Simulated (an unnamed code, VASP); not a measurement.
Rb: VASP beside the unnamed code

```xyz
2
Lattice="-2.2955 2.2955 8.7002 2.2955 -2.2955 8.7002 2.2955 2.2955 -8.7002" Properties=species:S:1:pos:R:3 pbc="T T T"
Rb    2.2955    0.0000    4.3501
Rb    0.0000    0.0000    8.7002
```

Alike in both runs: task single point; functional PBE; k mesh 12 × 12 × 12; occupations gaussian, width 0.1 eV; no spin polarisation.

```csv
,VASP,unnamed code
version,VASP 6.6.1,unnamed code
potentials or method,"VASP PAW PBE potentials, release 64 (Rb_sv)","scalar-relativistic, plane waves, PAW"
plane-wave cutoff (eV),520,420
valence electrons in the cell,18,18
```

|  | VASP | unnamed code | unnamed code less VASP |
| --- | --- | --- | --- |
| gap on the k mesh at the Fermi level (eV) | none | none | - |
| pressure (GPa) | 0.1 | 0.1 | 0.00 |
| traceless stress, the component that is largest in VASP (GPa) | -0.14 | -0.14 | 0.000 |

A gap of «none» marks a metal or a gap that the smearing closes.

Cost of the runs:

|  | VASP | unnamed code |
| --- | --- | --- |
| wall time | not given | 13 s |
| run on | 1 core | 1 thread |
| processor | Intel Xeon 6975P-C (Granite Rapids) | not recorded |
| launch command | `mpirun -np 1 vasp_std > vasp.out` | `dft run input.yaml --threads 1 --pin off --max-ram 1331MiB --backend cpu --events-out ev --progress --plain --runs-dir out` |

Each run was timed once on a host shared with other jobs, which can slow it. A time includes anything else that the run computed. The unnamed code was a development build. These times show the scale of the cost.
